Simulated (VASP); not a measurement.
Write the native input for VASP 6.6.1 that does the following.

```
Task                   : single point
Functional             : PBEsol
Potentials or basis    : VASP PAW PBE potentials, release 64 (Hf_pv, B)
Cutoff                 : 520 eV
k mesh                 : 16 × 16 × 12
Occupations            : gaussian, width 0.1 eV
Spin                   : no spin polarisation
Dipole correction      : no
Further INCAR settings : ALGO = Normal; EDIFF = 1e-06; NBANDS = 21
```

The structure of HfB lies in POSCAR:

```
HfB
1.0
    2.3939476943      2.3939476943      0.0000000000
   -2.3939476943      2.3939476943      0.0000000000
    0.1523498984      0.1523498984      4.7878953885
Hf B
2 2
Direct
    0.5000000000      0.5000000000      0.0000000000
    0.0000000000      0.0000000000      0.5000000000
    0.0000000000      0.0000000000      0.0000000000
    0.5000000000      0.5000000000      0.5000000000
```

This cell differs from its parent crystal: shear of c along a, cell held: +4.5 %.

The input as run:

INCAR

```
PREC = Accurate ; ENCUT = 520
EDIFF = 1E-6 ; ISMEAR = 0
SIGMA = 0.1 ; LREAL = False
LASPH = True ; NELM = 60
ALGO = Normal ; ISIF = 2
LWAVE = False ; LCHARG = True
GGA = PS ; LELF = True
LVHAR = True ; NBANDS = 21
```

KPOINTS

```
Automatic mesh
0
Gamma
  16 16 12
```

Potentials or basis: VASP PAW PBE potentials, release 64 (Hf_pv, B).

Command:

```sh
$ cat potpaw_PBE.64/Hf_pv/POTCAR potpaw_PBE.64/B/POTCAR > POTCAR
$ mpirun -np 1 vasp_std > vasp.out
```

It gave:

* Pressure: 0.3 GPa
* Band gap on the k mesh: zero (band 13 reaches 6.38 eV, above the bottom of band 14 at 3.08 eV)

Caveat: the cell differs from its parent crystal (shear of c along a, cell held: +4.5 %); the PAW data sets were made with another functional, which shifts forces and pressure a little; spin-orbit coupling is left out, which moves the levels of the heavy elements.

Run time: 7.6 min on 1 thread of Intel(R) Xeon(R) Platinum 8488C (Sapphire Rapids) (shared host), peak memory 0.9 GiB.
